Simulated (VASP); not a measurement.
# Ta3Os (Pm-3m) in VASP: further runs

Ta3Os is run at these levels: LDA; tasks: single point.

Everything below comes from runs of VASP 6.6.1. Logs are shortened: lines on timing, memory, paths and dates and some standing lists are left out, and cuts for length are marked.

**1. The cell of the first run**

The structure is cubic, space group Pm-3m (No. 221). Conventional cell: a = 4.790 Å, b = 4.790 Å, c = 4.790 Å, α = 90.00°, β = 90.00°, γ = 90.00°. Os (site symmetry m-3m) has 6 Ta at 2.40 Å within 3.2 Å. Within 3.2 Å of Ta (site symmetry 4/mmm) lie 2 Os at 2.40 Å.

**2. Single point, LDA**

INCAR reads:

```
PREC = Accurate ; ENCUT = 600
EDIFF = 1E-6 ; ISMEAR = -1
SIGMA = 0.05 ; LREAL = False
LASPH = True ; NELM = 120
ALGO = Normal ; ISIF = 2
LWAVE = False ; LCHARG = False
GGA = CA ; NBANDS = 28
GGA_COMPAT = False
```

KPOINTS reads:

```
regular mesh
0
Gamma
  5 5 5
```

POSCAR reads:

```
Ta3Os
1.0
    4.7901735186      0.0000000000      0.0000000000
    0.0000000000      4.7901735186      0.0000000000
    0.0000000000      0.0000000000      4.7901735186
Os Ta
1 3
Direct
    0.0000000000      0.0000000000      0.0000000000
    0.5000000000      0.0000000000      0.0000000000
    0.0000000000      0.0000000000      0.5000000000
    0.0000000000      0.5000000000      0.0000000000
```

Potentials or basis: VASP PAW LDA potentials, release 64 (Os, Ta_pv).

On the command line:

```
cat potpaw_LDA.64/Os/POTCAR potpaw_LDA.64/Ta_pv/POTCAR > POTCAR
mpirun -np 1 vasp_std > vasp.out
```

OUTCAR:

```text
PREC = Accurate
   ENCUT = 600
   EDIFF = 1E-6
   ISMEAR = -1
   LREAL = False
   LASPH = True
   NELM = 120
   ISIF = 2
   GGA = CA

 ion  position               nearest neighbor table
   1  0.000  0.000  0.000-   2 2.40   3 2.40   4 2.40   3 2.40   4 2.40   2 2.40
   2  0.500  0.000  0.000-   1 2.40   1 2.40   4 3.39   3 3.39   4 3.39   3 3.39   3 3.39   4 3.39
                             3 3.39   4 3.39
   3  0.000  0.000  0.500-   1 2.40   1 2.40   4 3.39   2 3.39   2 3.39   4 3.39   4 3.39   4 3.39
                             2 3.39   2 3.39
   4  0.000  0.500  0.000-   1 2.40   1 2.40   3 3.39   3 3.39   2 3.39   2 3.39   3 3.39   3 3.39
                             2 3.39   2 3.39

  LATTYP: Found a simple cubic cell.
 ALAT       =     4.7901735186

  Lattice vectors:

 A1 = (   4.7901735186,   0.0000000000,   0.0000000000)
 A2 = (   0.0000000000,   4.7901735186,   0.0000000000)
 A3 = (   0.0000000000,   0.0000000000,   4.7901735186)

Analysis of symmetry for initial positions (statically):
=====================================================================
 Subroutine PRICEL returns:
 Original cell was already a primitive cell.

 Routine SETGRP: Setting up the symmetry group for a
 simple cubic supercell.

 Subroutine GETGRP returns: Found 48 space group operations
 (whereof 48 operations were pure point group operations)
 out of a pool of 48 trial point group operations.

The static configuration has the point symmetry O_h .

Analysis of symmetry for dynamics (positions and initial velocities):
=====================================================================
 Subroutine PRICEL returns:
 Original cell was already a primitive cell.

 Routine SETGRP: Setting up the symmetry group for a
 simple cubic supercell.

 Subroutine GETGRP returns: Found 48 space group operations
 (whereof 48 operations were pure point group operations)
 out of a pool of 48 trial point group operations.

The dynamic configuration has the point symmetry O_h .

 Subroutine INISYM returns: Found 48 space group operations
 (whereof 48 operations are pure point group operations),
 and found     1 'primitive' translations

----------------------------------------------------------------------------------------

                                     Primitive cell

  volume of cell :     109.9142

  direct lattice vectors                    reciprocal lattice vectors
     4.790173519  0.000000000  0.000000000     0.208760705  0.000000000  0.000000000
     0.000000000  4.790173519  0.000000000     0.000000000  0.208760705  0.000000000
     0.000000000  0.000000000  4.790173519     0.000000000  0.000000000  0.208760705

  length of vectors
     4.790173519  4.790173519  4.790173519     0.208760705  0.208760705  0.208760705

  position of ions in fractional coordinates (direct lattice)
     0.000000000  0.000000000  0.000000000
     0.500000000  0.000000000  0.000000000
     0.000000000  0.000000000  0.500000000
     0.000000000  0.500000000  0.000000000

  ion indices of the primitive-cell ions
   primitive index   ion index
                 1           1
                 2           2
                 3           3
                 4           4

----------------------------------------------------------------------------------------

 KPOINTS: regular mesh

Automatic generation of k-mesh.
 Grid dimensions read from file:
 generate k-points for:    5    5    5

 Generating k-lattice:

  Cartesian coordinates                     Fractional coordinates (reciprocal lattice)
     0.041752141  0.000000000  0.000000000     0.200000000  0.000000000  0.000000000
     0.000000000  0.041752141  0.000000000     0.000000000  0.200000000  0.000000000
     0.000000000  0.000000000  0.041752141     0.000000000  0.000000000  0.200000000

  Length of vectors
     0.041752141  0.041752141  0.041752141

  Shift w.r.t. Gamma in fractional coordinates (k-lattice)
     0.000000000  0.000000000  0.000000000

 Subroutine IBZKPT returns following result:
 ===========================================

 Found     10 irreducible k-points:

 Following reciprocal coordinates:
            Coordinates               Weight
  0.000000  0.000000  0.000000      1.000000
  0.200000  0.000000  0.000000      6.000000
  0.400000  0.000000  0.000000      6.000000
  0.200000  0.200000  0.000000     12.000000
  0.400000  0.200000  0.000000     24.000000
  0.400000  0.400000  0.000000     12.000000
  0.200000  0.200000  0.200000      8.000000
  0.400000  0.200000  0.200000     24.000000
  0.400000  0.400000  0.200000     24.000000
  0.400000  0.400000  0.400000      8.000000
   k-points           NKPTS =     10   k-points in BZ     NKDIM =     10   number of bands    NBANDS=     28
   number of dos      NEDOS =    301   number of ions     NIONS =      4
   total plane-waves  NPLWV =  64000
   dimension x,y,z NGX =    40 NGY =   40 NGZ =   40
   dimension x,y,z NGXF=    80 NGYF=   80 NGZF=   80
   ions per type =               1   3
   NGX,Y,Z   is equivalent  to a cutoff of  13.88, 13.88, 13.88 a.u.
   NGXF,Y,Z  is equivalent  to a cutoff of  27.76, 27.76, 27.76 a.u.
 SYSTEM =  unknown system
   PREC   = accura    normal or accurate (medium, high low for compatibility)
   ISTART =      0    job   : 0-new  1-cont  2-samecut
   ICHARG =      2    charge: 1-file 2-atom 10-const
   ISPIN  =      1    spin polarized calculation?
   LNONCOLLINEAR =      F non collinear calculations
   LSORBIT =      F    spin-orbit coupling
   LASPH  =      T    aspherical Exc in radial PAW
   ENCUT  =  600.0 eV  44.10 Ry    6.64 a.u.   9.57  9.57  9.57*2*pi/ulx,y,z
   NELM   =    120;   NELMIN=  2; NELMDL= -5     # of ELM steps
   EDIFF  = 0.1E-05   stopping-criterion for ELM
   LREAL  =      F    real-space projection
   EDIFFG = 0.1E-04   stopping-criterion for IOM
   NSW    =      0    number of steps for IOM
   IBRION =     -1    ionic relax: 0-MD 1-quasi-New 2-CG
   NFREE  =      0    steps in history (QN), initial steepest desc. (CG)
   ISIF   =      2    stress and relaxation
   ISYM   =      2    0-nonsym 1-usesym 2-fastsym
   POTIM  = 0.5000    time-step for ionic-motion
   TEBEG  =    0.0;   TEEND  =   0.0 temperature during run
   PSTRESS=    0.0 pullay stress
   NELECT =      41.0000    total number of electrons
   NUPDOWN=      -1.0000    fix difference up-down
   EMIN   =  10.00;   EMAX   =-10.00  energy-range for DOS
   EFERMI =   0.00;   METHOD = LEGACY
   ISMEAR =    -1;   SIGMA  =   0.05  broadening in eV -4-tet -1-fermi 0-gaus
   EFERMI_NEDOS =   21; number of points for ismear=-14 and -15
   IALGO  =     38    algorithm
   IMIX   =      4    mixing-type and parameters
     AMIX     =   0.40;   BMIX     =  1.00
     AMIX_MAG =   1.60;   BMIX_MAG =  1.00
  volume/ion in A,a.u.               =      27.48       185.43
  Fermi-wavevector in a.u.,A,eV,Ry     =   1.178469  2.226984 18.895628  1.388789
  Thomas-Fermi vector in A             =   2.314797
   LORBIT       =      0    0 simple, 1 ext, 2 COOP (PROOUT), +10 PAW based schemes
   GGA     = CA    functional components
   LHFCALC =     F    Hartree Fock is set to
   AEXX    =    0.0000 exact exchange contribution
   IVDW    =     0    specifies the selected vdW correction
   LEPSILON=     F    determine dielectric tensor
   LRPA    =     F    only Hartree local field effects (RPA)
 non-spin polarized calculation
  energy-cutoff  :      600.00
  volume of cell :      109.91
 maximum number of plane-waves:      3743
 NGX is ok and might be reduce to    40

 number of electron      40.9999991 magnetization

 Free energy of the ion-electron system (eV)
  ---------------------------------------------------
  ext. energy  EPLUGINS =         0.00000000
  ---------------------------------------------------
  free energy    TOTEN  =       -42.92278476 eV

  energy without entropy =      -42.89666956  energy(sigma->0) =      -42.90972716

 E-fermi :   2.7340     XC(G=0): -10.1750

 val. band max:        2.6345301252   @ k =   0.2000   0.2000   0.0000
 cond. band min:       2.7690634214   @ k =   0.4000   0.0000   0.0000
 fundamental gap:      0.1345332962
 Fermi energy:         2.7340262662

 k-point     1 :       0.0000    0.0000    0.0000
  band No.  band energies     occupation
      1     -32.2655      2.00000
      2     -32.2655      2.00000
      3     -32.2655      2.00000
      4     -32.1013      2.00000
      5     -32.1013      2.00000
      6     -32.1013      2.00000
[... 20 lines left out ...]
     27       5.8623      0.00000
     28       5.8801      0.00000

 k-point     2 :       0.2000    0.0000    0.0000
  band No.  band energies     occupation
      1     -32.2939      2.00000
      2     -32.2588      2.00000
      3     -32.2588      2.00000
      4     -32.1049      2.00000
      5     -32.1049      2.00000
      6     -32.1019      2.00000
[... 20 lines left out ...]
     27       6.2358      0.00000
     28       6.2361      0.00000

 k-point     3 :       0.4000    0.0000    0.0000
  band No.  band energies     occupation
      1     -32.3511      2.00000
      2     -32.2464      2.00000
      3     -32.2464      2.00000
      4     -32.1250      2.00000
      5     -32.1152      2.00000
      6     -32.1152      2.00000
[... 20 lines left out ...]
     27       5.8829      0.00000
     28       6.1218      0.00000

 k-point     4 :       0.2000    0.2000    0.0000
  band No.  band energies     occupation
      1     -32.3126      2.00000
      2     -32.2674      2.00000
      3     -32.2520      2.00000
      4     -32.1353      2.00000
      5     -32.1069      2.00000
      6     -32.1030      2.00000
[... 144 lines left out ...]
     27       4.8451      0.00000
     28       5.6023      0.00000

 k-point     9 :       0.4000    0.4000    0.2000
  band No.  band energies     occupation
      1     -32.4296      2.00000
      2     -32.2869      2.00000
      3     -32.2526      2.00000
      4     -32.1927      2.00000
      5     -32.1616      2.00000
      6     -32.1615      2.00000
[... 20 lines left out ...]
     27       4.5607      0.00000
     28       4.9954      0.00000

 k-point    10 :       0.4000    0.4000    0.4000
  band No.  band energies     occupation
      1     -32.4720      2.00000
      2     -32.2857      2.00000
      3     -32.2857      2.00000
      4     -32.1936      2.00000
      5     -32.1918      2.00000
      6     -32.1918      2.00000
[... 20 lines left out ...]
     27       4.4560      0.00000
     28       5.0910      0.00000

------------------------ aborting loop because EDIFF is reached ----------------------------------------

  FORCE on cell =-STRESS in cart. coord.  units (eV):
  Direction    XX          YY          ZZ          XY          YZ          ZX
  --------------------------------------------------------------------------------------
  -------------------------------------------------------------------------------------
  Total        0.6642508      0.6642508      0.6642508      0.0000000     -0.0000000      0.0000000
  in kB        9.6825323      9.6825323      9.6825323      0.0000000     -0.0000000      0.0000000
  external PRESSURE =       9.6825323 kB  Pullay stress =       0.0000000 kB

 VOLUME and BASIS-vectors are now :
 -----------------------------------------------------------------------------
  energy-cutoff  :      600.00
  volume of cell :      109.91
      direct lattice vectors                 reciprocal lattice vectors
     4.790173519  0.000000000  0.000000000     0.208760705  0.000000000  0.000000000
     0.000000000  4.790173519  0.000000000     0.000000000  0.208760705  0.000000000
     0.000000000  0.000000000  4.790173519     0.000000000  0.000000000  0.208760705

 POSITION                                       TOTAL-FORCE (eV/Angst)
 -----------------------------------------------------------------------------------
      0.00000      0.00000      0.00000         0.000000      0.000000      0.000000
      2.39509      0.00000      0.00000         0.000000      0.000000      0.000000
      0.00000      0.00000      2.39509         0.000000      0.000000      0.000000
      0.00000      2.39509      0.00000         0.000000      0.000000      0.000000
 -----------------------------------------------------------------------------------
    total drift:                               -0.000000     -0.000000     -0.000000

  FREE ENERGIE OF THE ION-ELECTRON SYSTEM (eV)
  ---------------------------------------------------
  free  energy   TOTEN  =       -42.9227847624 eV

  energy  without entropy=      -42.8966695635  energy(sigma->0) =      -42.90972716
```

It took 27 s on 1 thread of Intel Xeon 8481C, shared host; peak memory 0.21 GiB.

Results:

| Item | Value |
| --- | --- |
| Free energy | -42.9228 eV |
| Pressure | 1.0 GPa |
| Band gap on the k mesh | zero (an odd number of electrons rules out a gap without spin polarisation) |

Caveat: spin-orbit coupling is left out, which moves the levels of the heavy elements.

**3. Single point, LDA**

INCAR reads:

```
ALGO = Normal
EDIFF = 1E-6
ENCUT = 600
GGA_COMPAT = False
ISIF = 2
ISMEAR = -1
LASPH = True
LCHARG = False
LREAL = False
LWAVE = False
NBANDS = 28
NELM = 120
PREC = Accurate
SIGMA = 0.05
```

KPOINTS reads:

```
k-points
0
Gamma
  5 5 5
```

POSCAR is that of step 2.

Potentials or basis: VASP PAW LDA potentials, release 64 (Os, Ta_pv).

On the command line:

```
cat potpaw_LDA.64/Os/POTCAR potpaw_LDA.64/Ta_pv/POTCAR > POTCAR
mpirun -np 1 vasp_std > vasp.out
```

Run time: 41 s. Hardware: 1 thread of Intel Xeon (Emerald Rapids), shared host; peak memory 0.21 GiB.

The run converged. Its results:

```
Free energy            : -42.9228 eV
Pressure               : 1.0 GPa
Band gap on the k mesh : zero (an odd number of electrons rules out a gap without spin polarisation)
```

Levels at points of the mesh, in eV from the Fermi level:
```csv
k point,band 16,band 17,band 18,band 19,band 20,band 21,band 22,band 23,band 24,band 25
"(0.00, 0.00, 0.00)",-3.03,-1.59,-1.59,1.12,1.12,1.12,1.68,1.68,1.68,3.13
```

Caveat: spin-orbit coupling is left out, which moves the levels of the heavy elements.

**4. Single point, LDA**

This run uses another cell than the first one, of 16.54 Å³/atom.

INCAR reads:

```
PREC = Accurate ; ENCUT = 600
EDIFF = 1E-6 ; ISMEAR = -1
SIGMA = 0.05 ; LREAL = False
LASPH = True ; NELM = 120
ALGO = Normal ; ISIF = 2
LWAVE = False ; LCHARG = False
GGA = CA ; NBANDS = 28
GGA_COMPAT = False
```

KPOINTS reads:

```
Automatic mesh
0
Gamma
  6 6 6
```

POSCAR reads:

```
Ta3Os
1.0
    4.0448043793      0.0000000000      0.0000000000
    0.0000000000      4.0448043793      0.0000000000
    0.0000000000      0.0000000000      4.0448043793
Os Ta
1 3
Direct
    0.0000000000      0.0000000000      0.0000000000
    0.0000000000      0.5000000000      0.5000000000
    0.5000000000      0.0000000000      0.5000000000
    0.5000000000      0.5000000000      0.0000000000
```

On the command line:

```
cat potpaw_LDA.64/Os/POTCAR potpaw_LDA.64/Ta_pv/POTCAR > POTCAR
mpirun -np 1 vasp_std > vasp.out
```

Run time: 35 s. Hardware: 1 thread of Intel Xeon 8481C, shared host; peak memory 0.18 GiB.

It converged, with:

| Property | Result |
| --- | --- |
| Free energy | -50.6848 eV |
| Pressure | 0.9 GPa |
| Band gap on the k mesh | zero (an odd number of electrons rules out a gap without spin polarisation) |

Levels at points of the mesh, in eV from the Fermi level:
```csv
k point,band 18,band 19,band 20,band 21,band 22,band 23
"(0.00, 0.00, 0.00)",-0.47,-0.47,2.25,2.25,3.38,3.38
"(0.50, 0.00, 0.00)",-1.49,-1.49,-1.13,0.68,1.41,1.41
"(0.50, 0.50, 0.00)",-1.62,-1.32,-1.26,-1.26,-0.90,1.80
"(0.50, 0.50, 0.50)",-0.80,0.05,0.05,0.05,0.86,0.86
```

Caveat: spin-orbit coupling is left out, which moves the levels of the heavy elements.

The gap in the log of VASP goes by the Fermi energy; the results here count the filled bands.